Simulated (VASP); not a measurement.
# AlB2Sb3 (I-4m2) in VASP: single point with PBE

Aim: the single point of AlB2Sb3 with PBE.

Program: VASP 6.6.1. These are calculated values, not measurements. Logs are shortened: lines on timing, memory, paths and dates and some standing lists are left out, and cuts for length are marked.

### 1 The cell of the first run

Symmetry: I-4m2, No. 119, tetragonal system. The conventional cell has a = 3.918 Å, b = 3.918 Å, c = 17.146 Å, α = 90.00°, β = 90.00°, γ = 90.00°. Within 3.4 Å of Al (site symmetry -4m2) lie 4 Sb at 2.61 Å. Within 3.1 Å of B (site symmetry 2mm) lie 4 Sb at 2.34 Å. Sb (site symmetry 2mm) has 2 B at 2.34 Å and 2 Al at 2.61 Å within 3.1 Å. Within 3.1 Å of Sb (site symmetry -4m2) lie 4 B at 2.34 Å.

### 2 Single point, PBE

Contents of INCAR:

```
ALGO = Normal
EDIFF = 1E-6
ENCUT = 500
GGA = PE
GGA_COMPAT = False
ISIF = 2
ISMEAR = 0
LASPH = True
LCHARG = False
LREAL = False
LWAVE = False
NBANDS = 21
NELM = 120
PREC = Accurate
SIGMA = 0.01
```

Contents of KPOINTS:

```
Automatic mesh
0
Gamma
  12 12 12
  0.5 0.5 0.5
```

Contents of POSCAR:

```
AlB2Sb3
1.0
   -1.9592132891      1.9592132891      8.5730591394
    1.9592132891     -1.9592132891      8.5730591394
    1.9592132891      1.9592132891     -8.5730591394
Al B Sb
1 2 3
Direct
    0.7500000000      0.2500000000      0.5000000000
    0.4257968445      0.9257968445      0.5000000000
    0.0742031555      0.5742031555      0.5000000000
    0.6490600617      0.6490600617      0.0000000000
    0.3509399383      0.3509399383      0.0000000000
    0.0000000000      0.0000000000      0.0000000000
```

Potentials or basis: VASP PAW PBE potentials, release 64 (Al, B, Sb).

Run with:

```console
cat potpaw_PBE.64/Al/POTCAR potpaw_PBE.64/B/POTCAR potpaw_PBE.64/Sb/POTCAR > POTCAR
mpirun -np 1 vasp_std > vasp.out
```

OUTCAR:

```text
EDIFF = 1E-6
   ENCUT = 500
   GGA = PE
   ISIF = 2
   ISMEAR = 0
   LASPH = True
   LREAL = False
   NELM = 120
   PREC = Accurate

 ion  position               nearest neighbor table
   1  0.750  0.250  0.500-   5 2.61   4 2.61   5 2.61   4 2.61
   2  0.426  0.926  0.500-   6 2.34   6 2.34   5 2.34   5 2.34
   3  0.074  0.574  0.500-   6 2.34   6 2.34   4 2.34   4 2.34
   4  0.649  0.649  0.000-   3 2.34   3 2.34   1 2.61   1 2.61   6 3.77   6 3.77   6 3.77   6 3.77

   5  0.351  0.351  0.000-   2 2.34   2 2.34   1 2.61   1 2.61   6 3.77   6 3.77   6 3.77   6 3.77

   6  0.000  0.000  0.000-   2 2.34   3 2.34   3 2.34   2 2.34   4 3.77   4 3.77   5 3.77   5 3.77
                             4 3.77   5 3.77   5 3.77   4 3.77

  LATTYP: Found a body centered tetragonal cell.
 ALAT       =     3.9184265782
 C/A-ratio  =     4.3757661236

  Lattice vectors:

 A1 = (  -1.9592132891,   1.9592132891,   8.5730591394)
 A2 = (   1.9592132891,  -1.9592132891,   8.5730591394)
 A3 = (   1.9592132891,   1.9592132891,  -8.5730591394)

Analysis of symmetry for initial positions (statically):
=====================================================================
 Subroutine PRICEL returns:
 Original cell was already a primitive cell.

 Routine SETGRP: Setting up the symmetry group for a
 body centered tetragonal supercell.

 Subroutine GETGRP returns: Found  8 space group operations
 (whereof  8 operations were pure point group operations)
 out of a pool of 16 trial point group operations.

The static configuration has the point symmetry D_2d.

Analysis of symmetry for dynamics (positions and initial velocities):
=====================================================================
 Subroutine PRICEL returns:
 Original cell was already a primitive cell.

 Routine SETGRP: Setting up the symmetry group for a
 body centered tetragonal supercell.

 Subroutine GETGRP returns: Found  8 space group operations
 (whereof  8 operations were pure point group operations)
 out of a pool of 16 trial point group operations.

The dynamic configuration has the point symmetry D_2d.

 Subroutine INISYM returns: Found  8 space group operations
 (whereof  8 operations are pure point group operations),
 and found     1 'primitive' translations

----------------------------------------------------------------------------------------

                                     Primitive cell

  volume of cell :     131.6313

  direct lattice vectors                    reciprocal lattice vectors
    -1.959213289  1.959213289  8.573059139     0.000000000  0.255204476  0.058322239
     1.959213289 -1.959213289  8.573059139     0.255204476  0.000000000  0.058322239
     1.959213289  1.959213289 -8.573059139     0.255204476  0.255204476  0.000000000

  length of vectors
     9.009682371  9.009682371  9.009682371     0.261783895  0.261783895  0.360913631

  position of ions in fractional coordinates (direct lattice)
     0.750000000  0.250000000  0.500000000
     0.425796844  0.925796844  0.500000000
     0.074203156  0.574203156  0.500000000
     0.649060062  0.649060062  0.000000000
     0.350939938  0.350939938  0.000000000
     0.000000000  0.000000000  0.000000000

  ion indices of the primitive-cell ions
   primitive index   ion index
                 1           1
                 2           2
                 3           3
                 4           4
                 5           5
                 6           6

----------------------------------------------------------------------------------------

 KPOINTS: Automatic mesh

Automatic generation of k-mesh.
 Grid dimensions read from file:
 generate k-points for:   12   12   12

 Generating k-lattice:

  Cartesian coordinates                     Fractional coordinates (reciprocal lattice)
     0.000000000  0.021267040  0.004860187     0.083333333 -0.000000000  0.000000000
     0.021267040  0.000000000  0.004860187    -0.000000000  0.083333333  0.000000000
     0.021267040  0.021267040  0.000000000     0.000000000  0.000000000  0.083333333

  Length of vectors
     0.021815325  0.021815325  0.030076136

  Shift w.r.t. Gamma in fractional coordinates (k-lattice)
     0.500000000  0.500000000  0.500000000

 Subroutine IBZKPT returns following result:
 ===========================================

 Found    159 irreducible k-points:

 Following reciprocal coordinates:
            Coordinates               Weight
  0.041667  0.041667  0.041667      8.000000
  0.125000  0.041667  0.041667     16.000000
  0.208333  0.041667  0.041667     16.000000
  0.291667  0.041667  0.041667     16.000000
  0.375000  0.041667  0.041667     16.000000
  0.458333  0.041667  0.041667      8.000000
[... 16 lines left out ...]
 -0.458333  0.208333  0.041667     16.000000
 -0.375000  0.208333  0.041667     16.000000
 [... further k-points ...]
   k-points           NKPTS =    159   k-points in BZ     NKDIM =    159   number of bands    NBANDS=     21
   number of dos      NEDOS =    301   number of ions     NIONS =      6
   total plane-waves  NPLWV = 343000
   dimension x,y,z NGX =    70 NGY =   70 NGZ =   70
   dimension x,y,z NGXF=   140 NGYF=  140 NGZF=  140
   ions per type =               1   2   3
   NGX,Y,Z   is equivalent  to a cutoff of  12.92, 12.92, 12.92 a.u.
   NGXF,Y,Z  is equivalent  to a cutoff of  25.83, 25.83, 25.83 a.u.
 SYSTEM =  unknown system
   PREC   = accura    normal or accurate (medium, high low for compatibility)
   ISTART =      0    job   : 0-new  1-cont  2-samecut
   ICHARG =      2    charge: 1-file 2-atom 10-const
   ISPIN  =      1    spin polarized calculation?
   LNONCOLLINEAR =      F non collinear calculations
   LSORBIT =      F    spin-orbit coupling
   LASPH  =      T    aspherical Exc in radial PAW
   ENCUT  =  500.0 eV  36.75 Ry    6.06 a.u.  16.43 16.43 16.43*2*pi/ulx,y,z
   NELM   =    120;   NELMIN=  2; NELMDL= -5     # of ELM steps
   EDIFF  = 0.1E-05   stopping-criterion for ELM
   LREAL  =      F    real-space projection
   EDIFFG = 0.1E-04   stopping-criterion for IOM
   NSW    =      0    number of steps for IOM
   IBRION =     -1    ionic relax: 0-MD 1-quasi-New 2-CG
   NFREE  =      0    steps in history (QN), initial steepest desc. (CG)
   ISIF   =      2    stress and relaxation
   ISYM   =      2    0-nonsym 1-usesym 2-fastsym
   POTIM  = 0.5000    time-step for ionic-motion
   TEBEG  =    0.0;   TEEND  =   0.0 temperature during run
   PSTRESS=    0.0 pullay stress
   NELECT =      24.0000    total number of electrons
   NUPDOWN=      -1.0000    fix difference up-down
   EMIN   =  10.00;   EMAX   =-10.00  energy-range for DOS
   EFERMI =   0.00;   METHOD = LEGACY
   ISMEAR =     0;   SIGMA  =   0.01  broadening in eV -4-tet -1-fermi 0-gaus
   EFERMI_NEDOS =   21; number of points for ismear=-14 and -15
   IALGO  =     38    algorithm
   IMIX   =      4    mixing-type and parameters
     AMIX     =   0.40;   BMIX     =  1.00
     AMIX_MAG =   1.60;   BMIX_MAG =  1.00
  volume/ion in A,a.u.               =      21.94       148.05
  Fermi-wavevector in a.u.,A,eV,Ry     =   0.928308  1.754248 11.724902  0.861756
  Thomas-Fermi vector in A             =   2.054471
   LORBIT       =      0    0 simple, 1 ext, 2 COOP (PROOUT), +10 PAW based schemes
   GGA     = PE    functional components
   LHFCALC =     F    Hartree Fock is set to
   AEXX    =    0.0000 exact exchange contribution
   IVDW    =     0    specifies the selected vdW correction
   LEPSILON=     F    determine dielectric tensor
   LRPA    =     F    only Hartree local field effects (RPA)
 non-spin polarized calculation
 Gauss-broadening in eV      SIGMA  =   0.01
  energy-cutoff  :      500.00
  volume of cell :      131.63
 maximum number of plane-waves:      3360
 NGX is ok and might be reduce to    70

 number of electron      24.0000000 magnetization

 Free energy of the ion-electron system (eV)
  ---------------------------------------------------
  ext. energy  EPLUGINS =         0.00000000
  ---------------------------------------------------
  free energy    TOTEN  =       -27.52673063 eV

  energy without entropy =      -27.52673063  energy(sigma->0) =      -27.52673063

 E-fermi :   6.7868     XC(G=0):  -9.4449

 val. band max:        6.7152281823   @ k =  -0.0417  -0.0417   0.0417
 cond. band min:       6.9881136367   @ k =  -0.0417  -0.0417   0.0417
 fundamental gap:      0.2728854545
 Fermi energy:         6.7868276655

 k-point     1 :       0.0417    0.0417    0.0417
  band No.  band energies     occupation
      1      -6.1464      2.00000
      2      -4.5725      2.00000
      3      -3.7910      2.00000
      4       0.6203      2.00000
      5       1.1888      2.00000
      6       2.9137      2.00000
[... 13 lines left out ...]
     20      10.2639      0.00000
     21      12.0315      0.00000

 k-point     2 :       0.1250    0.0417    0.0417
  band No.  band energies     occupation
      1      -5.9676      2.00000
      2      -4.4802      2.00000
      3      -3.6404      2.00000
      4       0.2709      2.00000
      5       1.0091      2.00000
      6       2.7070      2.00000
[... 13 lines left out ...]
     20      10.9058      0.00000
     21      11.4758      0.00000

 k-point     3 :       0.2083    0.0417    0.0417
  band No.  band energies     occupation
      1      -5.6755      2.00000
      2      -4.3290      2.00000
      3      -3.4735      2.00000
      4      -0.1891      2.00000
      5       0.5861      2.00000
      6       2.4166      2.00000
[... 13 lines left out ...]
     20      11.0783      0.00000
     21      11.2842      0.00000
[... 457 lines left out ...]
 k-point    23 :      -0.4583    0.2083    0.0417
  band No.  band energies     occupation
      1      -4.3891      2.00000
      2      -3.5843      2.00000
      3      -3.2784      2.00000
      4      -0.6638      2.00000
      5      -0.2200      2.00000
      6       1.1948      2.00000
[... 13 lines left out ...]
     20      11.6117      0.00000
     21      12.3754      0.00000

 k-point    24 :      -0.3750    0.2083    0.0417
  band No.  band energies     occupation
      1      -4.8485      2.00000
      2      -3.6777      2.00000
      3      -3.2250      2.00000
      4      -0.5516      2.00000
      5       0.0747      2.00000
      6       1.6554      2.00000
[... 13 lines left out ...]
     20      11.7600      0.00000
     21      12.1993      0.00000

 [... further k-points ...]
[... 5 lines left out ...]
  --------------------------------------------------------------------------------------
  -------------------------------------------------------------------------------------
  Total        0.2328428      0.2328428      0.2450412      0.0000000      0.0000000      0.0000000
  in kB        2.8340931      2.8340931      2.9825690      0.0000000      0.0000000      0.0000000
  external PRESSURE =       2.8835851 kB  Pullay stress =       0.0000000 kB

 VOLUME and BASIS-vectors are now :
 -----------------------------------------------------------------------------
  energy-cutoff  :      500.00
  volume of cell :      131.63
      direct lattice vectors                 reciprocal lattice vectors
    -1.959213289  1.959213289  8.573059139     0.000000000  0.255204476  0.058322239
     1.959213289 -1.959213289  8.573059139     0.255204476  0.000000000  0.058322239
     1.959213289  1.959213289 -8.573059139     0.255204476  0.255204476  0.000000000

 POSITION                                       TOTAL-FORCE (eV/Angst)
 -----------------------------------------------------------------------------------
      0.00000      1.95921      4.28653         0.000000      0.000000      0.000000
      1.95921     -0.00000      7.30076        -0.000000     -0.000000      0.002443
      1.95921      0.00000      1.27230        -0.000000     -0.000000     -0.002443
      0.00000      0.00000     11.12886         0.000000      0.000000      0.002618
      0.00000      0.00000      6.01726        -0.000000     -0.000000     -0.002618
      0.00000      0.00000      0.00000         0.000000      0.000000      0.000000
 -----------------------------------------------------------------------------------
    total drift:                                0.000000     -0.000000     -0.000000

  FREE ENERGIE OF THE ION-ELECTRON SYSTEM (eV)
  ---------------------------------------------------
  free  energy   TOTEN  =       -27.5267306350 eV

  energy  without entropy=      -27.5267306350  energy(sigma->0) =      -27.52673063
```

Wall time 24 min (1 thread of Oxide Virtual Turin-like, shared host); peak memory 0.91 GiB.

What came out:

```yaml
Free_energy: -27.5267 eV
Pressure: 0.3 GPa
Band_gap_on_the_k_mesh: 0.27 eV
```

Forces in eV/Å, atoms in the order of the input:
```
Al   0.000  0.000  0.000
B    0.000  0.000  0.002
B    0.000  0.000 -0.002
Sb   0.000  0.000  0.003
Sb   0.000  0.000 -0.003
Sb   0.000  0.000  0.000
```

Levels at points of the mesh, in eV from the valence-band top:
| k point | band 9 | band 10 | band 11 | band 12 | band 13 | band 14 | band 15 | band 16 |
| --- | --- | --- | --- | --- | --- | --- | --- | --- |
| (0.04, 0.04, 0.04) | -2.73 | -1.00 | -0.73 | -0.47 | 0.87 | 0.96 | 1.64 | 2.00 |

Caveat: semilocal functionals underestimate gaps, and a narrow one can read as zero; spin-orbit coupling is left out, which moves the levels of the heavy elements; a shifted mesh leaves out Γ, where band edges can lie. A k mesh can miss the band edges.
